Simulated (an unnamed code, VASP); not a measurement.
**Mo in VASP and in the unnamed code**

```xyz
4
Lattice="-1.5557 1.5557 -1.5557 -1.5557 -1.5557 1.5557 0.0000 6.9298 6.9298" Properties=species:S:1:pos:R:3 pbc="T T T"
Mo    0.0000    5.4449    5.4449
Mo   -1.5557    0.7778    0.7778
Mo    0.0000    2.3335    2.3335
Mo   -1.5557    3.8892    3.8892
```

Alike in both runs: task single point; functional LDA; k mesh 17 × 17 × 5; occupations gaussian, width 0.15 eV; no spin polarisation.

|  | VASP | unnamed code |
| --- | --- | --- |
| version | VASP 6.6.1 | unnamed code |
| potentials or method | VASP PAW LDA potentials, release 64 (Mo_sv) | scalar-relativistic, plane waves, PAW |
| plane-wave cutoff (eV) | 500 | 420 |
| valence electrons in the cell | 56 | 56 |

|  | VASP | unnamed code | unnamed code less VASP |
| --- | --- | --- | --- |
| gap on the k mesh at the Fermi level (eV) | none | none | - |
| pressure (GPa) | -10.8 | -11.7 | -0.93 |
| traceless stress, the component that is largest in VASP (GPa) | -3.15 | -3.12 | +0.037 |
| rms of the force components (eV/Å) | 0.498 | 0.481 | -0.0164 |

The unnamed code warns that its potentials were made for another functional, while VASP's fit it. LDA's correlation is that of Perdew and Zunger in VASP and of Perdew and Wang (1992) in the unnamed code. Atom by atom the forces differ by 0.017 eV/Å (rms over components). A gap of «none» marks a metal or a gap that the smearing closes.

Run times:

|  | VASP | unnamed code |
| --- | --- | --- |
| wall time | not given | 35 s |
| run on | 1 core | 2 threads |
| processor | virtual AMD Turin | Arm Neoverse N1 |
| launch command | `mpirun -np 1 vasp_std > vasp.out` | `dft run input.yaml --threads 2 --pin off --max-ram 4096MiB --backend cpu --events-out ev --progress --plain --runs-dir out` |

Each time is that of a single run on a shared host, so it is rough. A run may also have computed things that aren't shown. The unnamed code was a development build.
